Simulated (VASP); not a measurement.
# B48N47 (a cell with a defect) in VASP: notebook

Runs on B48N47 (a cell with a defect). Level: PBEsol. Tasks: single point.

Everything below comes from runs of VASP 6.6.1. Logs are shortened: lines on timing, memory, paths and dates and some standing lists are left out, and cuts for length are marked.

## 1. The cell of the first run

The cell holds a defect, 95 atoms: a = 7.623 Å, b = 8.802 Å, c = 8.407 Å, α = 90.00°, β = 90.00°, γ = 90.00°.

## 2. Single point, PBEsol, collinear spin

INCAR

```
SYSTEM = B48N47
  PREC = Accurate
  ENCUT = 520
  EDIFF = 1E-6
  ISMEAR = -1
  SIGMA = 0.05
  LREAL = Auto
  LASPH = .TRUE.
  NELM = 200
  ALGO = Normal
  ISIF = 2
  LWAVE = .FALSE.
  LCHARG = .TRUE.
  ISPIN = 2
  MAGMOM = 0 0 0 0 0 0 0 0 0 0 0 0.25 0 0.25 0 0 0 0 0 0.25 0 0 0 0 0 0 0 0 0 0 0 0 0 0 0 0 0 0 0 0 0.25 0 0 0 0 0 0 0 0 0 0 0 0 0 0 0 0 0 0 0 0 0 0 0 0 0 0 0 0 0 0 0 0 0 0 0 0 0 0 0 0 0 0 0 0 0 0 0 0 0 0 0 0 0 0
  LORBIT = 11
  GGA = PS
  LELF = .TRUE.
  LVHAR = .TRUE.
  ISYM = -1
  NBANDS = 246
  GGA_COMPAT = .FALSE.
```

KPOINTS

```
explicit points
1
Reciprocal
  0.25000000   0.25000000   0.25000000 1
```

POSCAR

```
B48N47
1.0
    7.6229900000      0.0000000000      0.0000000000
    0.0000000000      8.8022710000      0.0000000000
    0.0000000000      0.0000000000      8.4065820000
B N
48 47
Direct
    0.0003070000      0.1667340000      0.0005170000
    0.9994960000      0.1660020000      0.5004540000
    0.3336660000      0.1669480000      0.0010540000
    0.3330640000      0.1662730000      0.5008910000
    0.1668430000      0.4167290000      0.0012060000
    0.1648650000      0.4160360000      0.5010790000
    0.0009210000      0.6667730000      0.9998960000
    0.9989510000      0.6668350000      0.5002090000
    0.6668980000      0.1670600000      0.0007970000
    0.6646490000      0.1680100000      0.5007260000
    0.5006700000      0.4173000000      0.0007610000
    0.4920880000      0.4179380000      0.5080210000
    0.3345860000      0.6667740000      0.0006120000
    0.3300870000      0.6605020000      0.5081400000
    0.1674230000      0.9166910000      0.0007700000
    0.1674900000      0.9144990000      0.5006320000
    0.8336650000      0.4168010000      0.0000220000
    0.8313020000      0.4167800000      0.4999030000
    0.6691820000      0.6677890000      0.9972210000
    0.6641590000      0.6652060000      0.4924070000
    0.5005600000      0.9169100000      0.9999380000
    0.4997680000      0.9151840000      0.4999570000
    0.8338910000      0.9170380000      0.9993470000
    0.8329710000      0.9163420000      0.4998880000
    0.1675790000      0.0833560000      0.2506000000
    0.1662940000      0.0828820000      0.7505500000
    0.0003890000      0.3336280000      0.2504920000
    0.9992520000      0.3329690000      0.7505350000
    0.5004860000      0.0837550000      0.2503960000
    0.4995780000      0.0831770000      0.7504490000
    0.3345940000      0.3352010000      0.2513530000
    0.3320060000      0.3327900000      0.7519500000
    0.1697180000      0.5834560000      0.2510120000
    0.1652640000      0.5826410000      0.7515920000
    0.0010900000      0.8335720000      0.2497800000
    0.9995550000      0.8329500000      0.7499910000
    0.8336010000      0.0841730000      0.2501490000
    0.8327850000      0.0831460000      0.7500580000
    0.6661230000      0.3354270000      0.2515090000
    0.6660920000      0.3330590000      0.7510710000
    0.5099690000      0.5880120000      0.2437880000
    0.4989520000      0.5828770000      0.7509080000
    0.3354890000      0.8319140000      0.2514230000
    0.3328450000      0.8330980000      0.7510670000
    0.8354560000      0.5839460000      0.2481940000
    0.8320650000      0.5827210000      0.7481030000
    0.6683260000      0.8341250000      0.2481090000
    0.6656480000      0.8327800000      0.7479380000
    0.0007340000      0.1669670000      0.1877360000
    0.9995610000      0.1661900000      0.6875770000
    0.3342410000      0.1676550000      0.1881930000
    0.3327200000      0.1663600000      0.6879850000
    0.1676270000      0.4170950000      0.1882310000
    0.1655330000      0.4161260000      0.6883120000
    0.0027450000      0.6668770000      0.1871830000
    0.9989390000      0.6663030000      0.6868300000
    0.6669970000      0.1677800000      0.1881950000
    0.6659880000      0.1667300000      0.6876060000
    0.5017280000      0.4192680000      0.1892710000
    0.4982950000      0.4156620000      0.6902740000
    0.3373190000      0.6665590000      0.1892600000
    0.3313350000      0.6659730000      0.6902480000
    0.1682910000      0.9165440000      0.1881330000
    0.1664940000      0.9160560000      0.6875350000
    0.8341880000      0.4172200000      0.1871420000
    0.8324720000      0.4162470000      0.6871070000
    0.6720000000      0.6690770000      0.1822750000
    0.6636410000      0.6651340000      0.6829540000
    0.5011770000      0.9170530000      0.1871550000
    0.4994490000      0.9163520000      0.6870300000
    0.8346120000      0.9177160000      0.1867700000
    0.8328100000      0.9162450000      0.6865520000
    0.1671170000      0.0821020000      0.4377580000
    0.1669050000      0.0833270000      0.9379040000
    0.9985720000      0.3327540000      0.4376910000
    0.0000790000      0.3332780000      0.9377370000
    0.4993370000      0.0831030000      0.4376750000
    0.5001160000      0.0836000000      0.9376820000
    0.3319990000      0.3347990000      0.4386000000
    0.3333000000      0.3335040000      0.9387480000
    0.1671770000      0.5820720000      0.4383460000
    0.1671330000      0.5832440000      0.9383030000
    0.0001120000      0.8329680000      0.4371360000
    0.0005200000      0.8334210000      0.9371890000
    0.8321440000      0.0839510000      0.4373990000
    0.8334510000      0.0835820000      0.9373210000
    0.6623190000      0.3380600000      0.4384610000
    0.6668950000      0.3334750000      0.9380300000
    0.5010400000      0.5837680000      0.9372060000
    0.3363160000      0.8278950000      0.4384460000
    0.3338140000      0.8335180000      0.9380050000
    0.8313950000      0.5826580000      0.4352400000
    0.8341380000      0.5833290000      0.9354250000
    0.6655080000      0.8317780000      0.4352800000
    0.6671460000      0.8338120000      0.9352150000
```

Potentials or basis: VASP PAW PBE potentials, release 64 (B, N).

Started as:

```console
$ cat potpaw_PBE.64/B/POTCAR potpaw_PBE.64/N/POTCAR > POTCAR
$ mpirun -np 1 vasp_std > vasp.out
```

OUTCAR:

```text
SYSTEM = B48N47
   PREC = Accurate
   ENCUT = 520
   EDIFF = 1E-6
   ISMEAR = -1
   LREAL = Auto
   LASPH = .TRUE.
   NELM = 200
   ISIF = 2
   ISPIN = 2
   LORBIT = 11
   GGA = PS
   ISYM = -1

 ion  position               nearest neighbor table
   1  0.000  0.167  0.001-  76 1.56  74 1.56  86 1.56  49 1.57
   2  0.999  0.166  0.500-  85 1.56  75 1.56  73 1.57  50 1.57
   3  0.334  0.167  0.001-  80 1.56  78 1.56  74 1.56  51 1.57
   4  0.333  0.166  0.501-  77 1.56  73 1.56  52 1.57  79 1.57
   5  0.167  0.417  0.001-  80 1.56  82 1.56  76 1.56  53 1.57
   6  0.165  0.416  0.501-  79 1.55  81 1.55  75 1.56  54 1.57
   7  0.001  0.667  1.000-  82 1.55  84 1.56  93 1.57  55 1.57
   8  0.999  0.667  0.500-  83 1.56  56 1.57  81 1.57  92 1.57
   9  0.667  0.167  0.001-  88 1.56  86 1.56  78 1.56  57 1.58
  10  0.665  0.168  0.501-  77 1.56  85 1.57  58 1.57  87 1.59
  11  0.501  0.417  0.001-  88 1.56  89 1.56  80 1.56  59 1.58
  12  0.492  0.418  0.508-  60 1.53  79 1.54  87 1.59
  13  0.335  0.667  0.001-  89 1.56  91 1.56  82 1.56  61 1.59
  14  0.330  0.661  0.508-  62 1.53  81 1.54  90 1.59
  15  0.167  0.917  0.001-  91 1.56  74 1.56  84 1.56  63 1.58
  16  0.167  0.914  0.501-  83 1.56  73 1.57  64 1.57  90 1.58
  17  0.834  0.417  0.000-  76 1.56  88 1.56  93 1.56  65 1.57
[... 76 lines left out ...]
  94  0.666  0.832  0.435-  20 1.54  22 1.56  47 1.57  24 1.57
  95  0.667  0.834  0.935-  19 1.55  23 1.56  21 1.56  48 1.57

IMPORTANT INFORMATION: All symmetrisations will be switched off!
NOSYMM: (Re-)initialisation of all symmetry stuff for point group C_1.

----------------------------------------------------------------------------------------

                                     Primitive cell

  volume of cell :     564.0785

  direct lattice vectors                    reciprocal lattice vectors
     7.622990000  0.000000000  0.000000000     0.131182121  0.000000000  0.000000000
     0.000000000  8.802271000  0.000000000     0.000000000  0.113607045  0.000000000
     0.000000000  0.000000000  8.406582000     0.000000000  0.000000000  0.118954410

  length of vectors
     7.622990000  8.802271000  8.406582000     0.131182121  0.113607045  0.118954410

  position of ions in fractional coordinates (direct lattice)
     0.000307000  0.166734000  0.000517000
     0.999496000  0.166002000  0.500454000
     0.333666000  0.166948000  0.001054000
     0.333064000  0.166273000  0.500891000
     0.166843000  0.416729000  0.001206000
     0.164865000  0.416036000  0.501079000
[... 87 lines left out ...]
     0.665508000  0.831778000  0.435280000
     0.667146000  0.833812000  0.935215000

  ion indices of the primitive-cell ions
   primitive index   ion index
                 1           1
                 2           2
                 3           3
                 4           4
                 5           5
                 6           6
[... 87 lines left out ...]
                94          94
                95          95

----------------------------------------------------------------------------------------

 KPOINTS: explicit points

Read explicit list of k-points.

 Found      1 k-points:

 Following reciprocal coordinates:
            Coordinates               Weight
  0.250000  0.250000  0.250000      1.000000
   k-points           NKPTS =      1   k-points in BZ     NKDIM =      1   number of bands    NBANDS=    246
   number of dos      NEDOS =    301   number of ions     NIONS =     95
   total plane-waves  NPLWV = 268800
[... 37 lines left out ...]
  Fermi-wavevector in a.u.,A,eV,Ry     =   1.433864  2.709611 27.973127  2.055967
  Thomas-Fermi vector in A             =   2.553336
   LORBIT       =     11    0 simple, 1 ext, 2 COOP (PROOUT), +10 PAW based schemes
   GGA     = PS    functional components
   LHFCALC =     F    Hartree Fock is set to
   AEXX    =    0.0000 exact exchange contribution
   IVDW    =     0    specifies the selected vdW correction
   LEPSILON=     F    determine dielectric tensor
   LRPA    =     F    only Hartree local field effects (RPA)
 spin polarized calculation
  energy-cutoff  :      520.00
  volume of cell :      564.08
 maximum number of plane-waves:     15183
 NGX is ok and might be reduce to    56

 number of electron     378.9999973 magnetization       0.9994585

 Free energy of the ion-electron system (eV)
  ---------------------------------------------------
  ext. energy  EPLUGINS =         0.00000000
  ---------------------------------------------------
  free energy    TOTEN  =      -862.46063453 eV

  energy without entropy =     -862.46037099  energy(sigma->0) =     -862.46050276

 E-fermi :  11.3033     XC(G=0): -12.9773

 val. band max:       10.8953870509   @ k =   0.2500   0.2500   0.2500
 cond. band min:      11.7123652859   @ k =   0.2500   0.2500   0.2500
 fundamental gap:      0.8169782349
 Fermi energy:        11.3033487800

 spin component 1

 k-point     1 :       0.2500    0.2500    0.2500
  band No.  band energies     occupation
      1     -12.7022      1.00000
      2     -12.0494      1.00000
      3     -11.9639      1.00000
      4     -11.7880      1.00000
      5     -11.3224      1.00000
      6     -11.1735      1.00000
[... 193 lines left out ...]
    200      14.6466      0.00000
    201      14.6751      0.00000
 Fermi energy:        11.3033487800

 spin component 2

 k-point     1 :       0.2500    0.2500    0.2500
  band No.  band energies     occupation
      1     -12.6951      1.00000
      2     -12.0416      1.00000
      3     -11.9553      1.00000
      4     -11.7805      1.00000
      5     -11.3138      1.00000
      6     -11.1668      1.00000
[... 193 lines left out ...]
    200      14.6636      0.00000
    201      14.6964      0.00000
 [bands above 201 left out]

------------------------ aborting loop because EDIFF is reached ----------------------------------------

  FORCE on cell =-STRESS in cart. coord.  units (eV):
  Direction    XX          YY          ZZ          XY          YZ          ZX
  --------------------------------------------------------------------------------------
  -------------------------------------------------------------------------------------
  Total       -1.9423980     -5.2260141      4.7277054      3.7501701     -3.2422919     -5.6938478
  in kB       -5.5170797    -14.8436813     13.4283128     10.6517757     -9.2092265    -16.1724901
  external PRESSURE =      -2.3108161 kB  Pullay stress =       0.0000000 kB

 VOLUME and BASIS-vectors are now :
 -----------------------------------------------------------------------------
  energy-cutoff  :      520.00
  volume of cell :      564.08
      direct lattice vectors                 reciprocal lattice vectors
     7.622990000  0.000000000  0.000000000     0.131182121  0.000000000  0.000000000
     0.000000000  8.802271000  0.000000000     0.000000000  0.113607045  0.000000000
     0.000000000  0.000000000  8.406582000     0.000000000  0.000000000  0.118954410

 POSITION                                       TOTAL-FORCE (eV/Angst)
 -----------------------------------------------------------------------------------
      0.00234      1.46764      0.00435        -0.002823     -0.002662     -0.001358
      7.61915      1.46119      4.20711         0.000141     -0.000168     -0.001359
      2.54353      1.46952      0.00886        -0.003509     -0.003863      0.001731
      2.53894      1.46358      4.21078        -0.001106      0.007124     -0.004686
      1.27184      3.66816      0.01014        -0.001934     -0.002371      0.001296
      1.25676      3.66206      4.21236         0.001188     -0.003858     -0.003271
[... 87 lines left out ...]
      5.07316      7.32154      3.65922         0.002033     -0.000073     -0.001947
      5.08565      7.33944      7.86196        -0.001683     -0.002266     -0.005591
 -----------------------------------------------------------------------------------
    total drift:                               -0.005598     -0.003730      0.003517

  FREE ENERGIE OF THE ION-ELECTRON SYSTEM (eV)
  ---------------------------------------------------
  free  energy   TOTEN  =      -862.4606345266 eV

  energy  without entropy=     -862.4603709860  energy(sigma->0) =     -862.46050276

 total charge

# of ion       s       p       d       tot
------------------------------------------
    1        0.677   1.365   0.000   2.042
    2        0.675   1.360   0.000   2.035
    3        0.676   1.365   0.000   2.042
    4        0.675   1.357   0.000   2.032
    5        0.677   1.367   0.000   2.043
    6        0.680   1.370   0.000   2.050
[... 87 lines left out ...]
   94        1.210   2.748   0.000   3.958
   95        1.210   2.758   0.000   3.967
--------------------------------------------------
tot         89.284 194.486   0.000 283.769

 magnetization (x)

# of ion       s       p       d       tot
------------------------------------------
    1        0.000   0.000   0.000   0.000
    2       -0.000   0.000   0.000   0.000
    3        0.000   0.000   0.000   0.000
    4        0.001   0.003   0.000   0.004
    5        0.000   0.000   0.000   0.000
    6        0.001   0.000   0.000   0.001
[... 87 lines left out ...]
   94        0.001   0.003   0.000   0.004
   95        0.000   0.001   0.000   0.001
--------------------------------------------------
tot          0.120   0.461   0.000   0.581
```

It took 14 min on 1 thread of AMD EPYC 7R43 (Zen 3), shared host; peak memory 0.81 GiB.

What came out:

```yaml
Free_energy: -862.4606 eV
Pressure: -0.2 GPa
Largest_force: 0.041 eV/Å
Band_gap_on_the_k_mesh: 0.82 eV
Net_moment: 1.00 μB per cell
Site_moments: B +0.00, +0.01, -0.00, +0.10, +0.23 (each value once); N +0.00, -0.00, +0.01 (each value once) μB
Valence_electrons_inside_the_program's_atomic_spheres: B 2.04, 2.03, 2.05, 2.02, 1.92, 2.07, 1.87, 1.97 (each value once); N 3.97, 3.96, 3.98, 3.99, 3.94 (each value once)
```

Forces in eV/Å, atoms in the order of the input:
```
B   -0.003 -0.003 -0.001
B    0.000  0.000 -0.001
B   -0.004 -0.004  0.002
B   -0.001  0.007 -0.005
B   -0.002 -0.002  0.001
B    0.001 -0.004 -0.003
B   -0.004 -0.003  0.001
B    0.007  0.001  0.002
B   -0.001 -0.002  0.005
B    0.002  0.006  0.000
B   -0.002  0.001  0.006
B   -0.002  0.015 -0.021
B    0.001  0.004  0.008
B    0.021 -0.012 -0.020
B    0.000 -0.001  0.001
B    0.008 -0.002  0.000
B    0.002  0.000  0.005
B    0.002  0.000  0.001
B   -0.003 -0.001  0.001
B   -0.008 -0.004  0.001
B    0.000 -0.004  0.007
B    0.000  0.001  0.005
B    0.004 -0.004  0.007
B    0.002  0.004  0.000
B    0.000  0.008  0.000
B   -0.002  0.003  0.000
B   -0.001  0.000  0.000
B   -0.002  0.000  0.000
B    0.000  0.002  0.002
B   -0.003 -0.002  0.005
B    0.005  0.000  0.000
B   -0.008 -0.004  0.004
B    0.003  0.000  0.004
B   -0.007 -0.005 -0.001
B    0.003 -0.002  0.002
B   -0.002 -0.002  0.004
B    0.001  0.007  0.002
B   -0.002  0.002  0.004
B   -0.004  0.003  0.002
B    0.001 -0.002  0.002
B   -0.013 -0.003  0.038
B    0.001  0.000  0.002
B   -0.002  0.000  0.008
B   -0.001  0.005  0.003
B    0.006 -0.005  0.006
B    0.001 -0.001  0.007
B    0.001  0.003  0.006
B    0.000 -0.001  0.010
N    0.003  0.005 -0.001
N    0.001 -0.002  0.003
N   -0.001  0.003 -0.001
N    0.003 -0.001 -0.002
N   -0.002 -0.003 -0.002
N    0.009  0.010  0.005
N   -0.001  0.004 -0.003
N    0.000  0.004  0.004
N    0.001  0.002 -0.003
N    0.005 -0.004 -0.006
N    0.000 -0.006  0.000
N    0.001  0.009  0.004
N   -0.008  0.001 -0.006
N    0.011  0.001 -0.002
N    0.002 -0.002  0.000
N   -0.005 -0.003  0.003
N    0.003  0.002  0.000
N   -0.002  0.004 -0.002
N    0.010 -0.002 -0.001
N   -0.004  0.001 -0.013
N    0.001  0.002 -0.008
N    0.006  0.001 -0.005
N   -0.001 -0.002 -0.001
N    0.001 -0.005 -0.006
N   -0.002 -0.002  0.002
N    0.002 -0.002 -0.002
N   -0.007  0.006 -0.005
N    0.003  0.003  0.000
N    0.000 -0.007  0.002
N    0.005  0.002 -0.003
N   -0.002 -0.016 -0.005
N    0.002  0.007 -0.002
N   -0.002 -0.003 -0.007
N   -0.003 -0.003 -0.001
N   -0.007  0.001 -0.005
N    0.002  0.002 -0.005
N   -0.005 -0.003  0.001
N   -0.001  0.002 -0.006
N    0.000 -0.007 -0.010
N   -0.001 -0.002  0.000
N    0.004  0.003 -0.002
N   -0.006  0.003 -0.006
N   -0.002 -0.002 -0.001
N   -0.009 -0.001 -0.003
N    0.002  0.004 -0.004
N    0.002  0.000 -0.002
N   -0.002 -0.002 -0.006
```

Caveat: the PAW data sets were made with another functional, which shifts forces and pressure a little.

(Continued in part 2 of 2.)
